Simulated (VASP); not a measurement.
# Cs3LuO3 (R-3m) in VASP: a series of runs, part 2 of 2

VASP 6.6.1. The steps go on from the part before.

### 3 Single point, PBE

This run uses another cell than the first one, of 27.46 Å³/atom.

INCAR reads:

```
SYSTEM = Cs3LuO3
PREC = Accurate
ENCUT = 600
EDIFF = 1E-6
ISMEAR = 0
SIGMA = 0.15
LREAL = .False.
LASPH = .True.
NELM = 120
ALGO = Normal
ISIF = 2
LWAVE = .False.
LCHARG = .True.
GGA = PE
LELF = .True.
LVHAR = .True.
NBANDS = 44
GGA_COMPAT = .False.
```

KPOINTS reads:

```
Automatic mesh
0
Gamma
  2 2 2
  0 0 0
```

POSCAR reads:

```
Cs3LuO3
1.0
    3.4824941302      2.0106189249      4.5755288229
   -3.4824941302      2.0106189249      4.5755288229
    0.0000000000     -4.0212378456      4.5755288247
Cs Lu O
3 1 3
Direct
    0.5000000000      0.5000000000      0.5000000000
    0.2738630826      0.2738630826      0.2738630826
    0.7261369174      0.7261369174      0.7261369174
    0.0000000000      0.0000000000      0.0000000000
    0.0000000000      0.0000000000      0.5000000000
    0.5000000000      0.0000000000      0.0000000000
    0.0000000000      0.5000000000      0.0000000000
```

Potentials or basis: VASP PAW PBE potentials, release 64 (Cs_sv, Lu, O).

The run is started by

```console
$ cat potpaw_PBE.64/Cs_sv/POTCAR potpaw_PBE.64/Lu/POTCAR potpaw_PBE.64/O/POTCAR > POTCAR
$ mpirun -np 1 vasp_std > vasp.out
```

OUTCAR:

```text
SYSTEM = Cs3LuO3
   PREC = Accurate
   ENCUT = 600
   EDIFF = 1E-6
   ISMEAR = 0
   LREAL = .False.
   LASPH = .True.
   NELM = 120
   ISIF = 2
   GGA = PE

 ion  position               nearest neighbor table
   1  0.500  0.500  0.500-   2 3.10   3 3.10
   2  0.274  0.274  0.274-   5 2.49   6 2.49   7 2.49   1 3.10
   3  0.726  0.726  0.726-   5 2.49   6 2.49   7 2.49   1 3.10
   4  0.000  0.000  0.000-
   5  0.000  0.000  0.500-   2 2.49   3 2.49
   6  0.500  0.000  0.000-   2 2.49   3 2.49
   7  0.000  0.500  0.000-   2 2.49   3 2.49

  LATTYP: Found a trigonal (rhomboedric) cell.
 ALAT       =     6.0914544927
 COS(alpha) =     0.3463146173

  Lattice vectors:

 A1 = (   3.4824941302,   2.0106189249,   4.5755288229)
 A2 = (  -3.4824941302,   2.0106189249,   4.5755288229)
 A3 = (   0.0000000000,  -4.0212378456,   4.5755288247)

Analysis of symmetry for initial positions (statically):
=====================================================================
 Subroutine PRICEL returns:
 Original cell was already a primitive cell.

 Routine SETGRP: Setting up the symmetry group for a
[... 162 lines left out ...]
 fundamental gap:      0.4463077893
 Fermi energy:         1.5904722740

 k-point     1 :       0.0000    0.0000    0.0000
  band No.  band energies     occupation
      1     -57.1491      2.00000
      2     -27.7367      2.00000
      3     -27.7367      2.00000
      4     -27.5338      2.00000
      5     -20.1784      2.00000
      6     -18.8541      2.00000
[... 177 lines left out ...]
     43       5.2425      0.00000
     44       6.0124      0.00000

------------------------ aborting loop because EDIFF is reached ----------------------------------------

  FORCE on cell =-STRESS in cart. coord.  units (eV):
  Direction    XX          YY          ZZ          XY          YZ          ZX
  --------------------------------------------------------------------------------------
  -------------------------------------------------------------------------------------
  Total        0.5924260      0.5924260      0.4032143      0.0000000     -0.0000000      0.0000000
  in kB        4.9377832      4.9377832      3.3607317      0.0000000     -0.0000000      0.0000000
  external PRESSURE =       4.4120993 kB  Pullay stress =       0.0000000 kB

 VOLUME and BASIS-vectors are now :
 -----------------------------------------------------------------------------
  energy-cutoff  :      600.00
  volume of cell :      192.23
      direct lattice vectors                 reciprocal lattice vectors
     3.482494130  2.010618925  4.575528823     0.143575260  0.082893215  0.072851324
    -3.482494130  2.010618925  4.575528823    -0.143575260  0.082893215  0.072851324
     0.000000000 -4.021237846  4.575528825     0.000000000 -0.165786430  0.072851324

 POSITION                                       TOTAL-FORCE (eV/Angst)
 -----------------------------------------------------------------------------------
      0.00000      0.00000      6.86329         0.000000      0.000000     -0.000000
      0.00000      0.00000      3.75921         0.000000      0.000000      0.160384
      0.00000      0.00000      9.96738         0.000000     -0.000000     -0.160384
      0.00000      0.00000      0.00000        -0.000000      0.000000     -0.000000
      0.00000     -2.01062      2.28776         0.000000      0.000000     -0.000000
      1.74125      1.00531      2.28776         0.000000      0.000000     -0.000000
     -1.74125      1.00531      2.28776        -0.000000      0.000000     -0.000000
 -----------------------------------------------------------------------------------
    total drift:                               -0.000000      0.000000      0.000000

  FREE ENERGIE OF THE ION-ELECTRON SYSTEM (eV)
  ---------------------------------------------------
  free  energy   TOTEN  =       -25.4177962299 eV

  energy  without entropy=      -25.4126599181  energy(sigma->0) =      -25.41522807
```

OSZICAR:

```text
N       E                     dE             d eps       ncg     rms          rms(c)
DAV:   1     0.698820437245E+03    0.69882E+03   -0.31972E+04   544   0.380E+03
DAV:   2     0.825286685716E+02   -0.61629E+03   -0.58707E+03   488   0.756E+02
DAV:   3    -0.311883496215E+02   -0.11372E+03   -0.11072E+03   416   0.165E+02
DAV:   4    -0.390117007566E+02   -0.78234E+01   -0.77450E+01   480   0.446E+01
DAV:   5    -0.393295323636E+02   -0.31783E+00   -0.31708E+00   556   0.746E+00    0.199E+01
DAV:   6    -0.266335594255E+02    0.12696E+02   -0.69755E+01   476   0.515E+01    0.108E+01
DAV:   7    -0.258368178631E+02    0.79674E+00   -0.13567E+01   392   0.144E+01    0.414E+00
DAV:   8    -0.253992732515E+02    0.43754E+00   -0.22332E+00   512   0.832E+00    0.100E+00
DAV:   9    -0.254091600288E+02   -0.98868E-02   -0.18959E-01   508   0.219E+00    0.832E-01
DAV:  10    -0.254292232257E+02   -0.20063E-01   -0.57217E-02   476   0.319E+00    0.528E-01
DAV:  11    -0.254196275987E+02    0.95956E-02   -0.62138E-02   492   0.287E+00    0.343E-01
DAV:  12    -0.254175874342E+02    0.20402E-02   -0.11165E-02   484   0.553E-01    0.572E-02
DAV:  13    -0.254178665807E+02   -0.27915E-03   -0.97204E-04   444   0.178E-01    0.572E-02
DAV:  14    -0.254177957870E+02    0.70794E-04   -0.30063E-04   500   0.150E-01    0.228E-02
DAV:  15    -0.254178030876E+02   -0.73006E-05   -0.13524E-04   444   0.603E-02    0.216E-02
DAV:  16    -0.254177959875E+02    0.71001E-05   -0.38281E-05   400   0.234E-02    0.304E-03
DAV:  17    -0.254177962299E+02   -0.24236E-06   -0.27091E-06   284   0.876E-03
   1 F= -.25417796E+02 E0= -.25415228E+02  d E =-.513631E-02
```

stdout:

```text
POSCAR found type information on POSCAR CsLuO
 POSCAR found :  3 types and       7 ions
 scaLAPACK will be used
 LDA part: xc-table for (Slater+PW92), standard interpolation
 POSCAR, INCAR and KPOINTS ok, starting setup
 FFT: planning ... GRIDC
 FFT: planning ... GRID_SOFT
 FFT: planning ... GRID
 WAVECAR not read
 entering main loop
```

It took 77 s on 1 thread of Intel Xeon 8481C, shared host; peak memory 0.37 GiB.

What came out:

* Free energy: -25.4178 eV
* Pressure: 0.4 GPa
* Largest force: 0.160 eV/Å
* Band gap on the k mesh: 0.45 eV (least direct gap 0.59 eV)

Forces on the atoms (eV/Å):
```
Cs   0.000  0.000  0.000
Cs   0.000  0.000  0.160
Cs   0.000  0.000 -0.160
Lu   0.000  0.000  0.000
O    0.000  0.000  0.000
O    0.000  0.000  0.000
O    0.000  0.000  0.000
```

Caveat: the k points lie up to 0.57 Å⁻¹ apart; semilocal functionals underestimate gaps, and a narrow one can read as zero; spin-orbit coupling is left out, which moves the levels of the heavy elements. A k mesh can miss the band edges.

### 4 Single point, PBE

This run uses another cell than the first one, of 27.67 Å³/atom.

INCAR reads:

```
  PREC = Accurate
  ENCUT = 600
  EDIFF = 1E-6
  ISMEAR = 0
  SIGMA = 0.15
  LREAL = F
  LASPH = T
  NELM = 120
  ALGO = Normal
  ISIF = 2
  LWAVE = F
  LCHARG = F
  GGA = PE
  NBANDS = 44
  GGA_COMPAT = F
```

KPOINTS reads:

```
regular mesh
0
Gamma
  2 2 2
```

POSCAR reads:

```
Cs3LuO3
1.0
    3.4950696919      2.0178794288      4.5774464503
   -3.4950696919      2.0178794288      4.5774464503
    0.0000000000     -4.0357588535      4.5774464521
Cs Lu O
3 1 3
Direct
    0.2262995310      0.2262995310      0.2262995310
    0.7737004690      0.7737004690      0.7737004690
    0.0000000000      0.0000000000      0.0000000000
    0.5000000000      0.5000000000      0.5000000000
    0.5000000000      0.5000000000      0.0000000000
    0.0000000000      0.5000000000      0.5000000000
    0.5000000000      0.0000000000      0.5000000000
```

The run is started by

```console
$ cat potpaw_PBE.64/Cs_sv/POTCAR potpaw_PBE.64/Lu/POTCAR potpaw_PBE.64/O/POTCAR > POTCAR
$ mpirun -np 1 vasp_std > vasp.out
```

It took 72 s on 1 thread of Intel Xeon 8481C, shared host; peak memory 0.37 GiB.

The run converged. Its results:

- Free energy: -25.4212 eV
- Pressure: 0.2 GPa
- Largest force: 0.145 eV/Å
- Band gap on the k mesh: 0.44 eV (least direct gap 0.58 eV)

Forces on the atoms (eV/Å):
```
Cs   0.000  0.000 -0.145
Cs   0.000  0.000  0.145
Cs   0.000  0.000  0.000
Lu   0.000  0.000  0.000
O    0.000  0.000  0.000
O    0.000  0.000  0.000
O    0.000  0.000  0.000
```

Stress tensor (GPa, compression positive):
```
0.27 0.00 0.00
0.00 0.27 0.00
0.00 0.00 0.16
```

Levels at points of the mesh, in eV from the valence-band top:
| k point | band 32 | band 33 | band 34 | band 35 | band 36 | band 37 | band 38 | band 39 |
| --- | --- | --- | --- | --- | --- | --- | --- | --- |
| (0.00, 0.00, 0.00) | -0.36 | -0.34 | -0.14 | -0.14 | 0.44 | 1.44 | 1.44 | 2.11 |
| (0.50, 0.00, 0.00) | -0.66 | -0.39 | -0.36 | -0.22 | 0.71 | 1.64 | 1.82 | 2.28 |
| (0.50, 0.50, 0.00) | -0.66 | -0.24 | -0.02 | 0.00 | 0.96 | 1.59 | 1.88 | 2.43 |
| (0.50, 0.50, 0.50) | -0.33 | -0.32 | -0.32 | -0.02 | 1.69 | 1.97 | 1.97 | 2.76 |

Caveat: the k points lie up to 0.57 Å⁻¹ apart; semilocal functionals underestimate gaps, and a narrow one can read as zero; spin-orbit coupling is left out, which moves the levels of the heavy elements. A k mesh can miss the band edges.

### 5 The runs side by side

| cell | gap on the mesh (eV) | pressure (GPa) | largest force (eV/Å) |
| --- | --- | --- | --- |
| a = 6.538 Å, angles 54.2°, 7 atoms, atomic positions A | none | 0.2 | 0.16 |
| a = 6.091 Å, angles 69.7°, 7 atoms, atomic positions B | 0.45 | 0.4 | 0.16 |
| a = 6.102 Å, angles 69.9°, 7 atoms, atomic positions C | 0.44 | 0.2 | 0.15 |

Alike in all rows: task single point; level PBE; potentials or basis VASP PAW PBE potentials, release 64 (Cs_sv, Lu, O); no spin polarisation; k mesh 2 × 2 × 2; cutoff (eV) 600; smearing gaussian 0.15 eV.

Caveats: all runs use coarse meshes; semilocal functionals underestimate gaps, and a narrow one can read as zero; spin-orbit coupling is left out, which moves the levels of the heavy elements.

Absolute energies hang on the potentials; compare differences alone.

The gap in the log of VASP goes by the Fermi energy; the results here count the filled bands.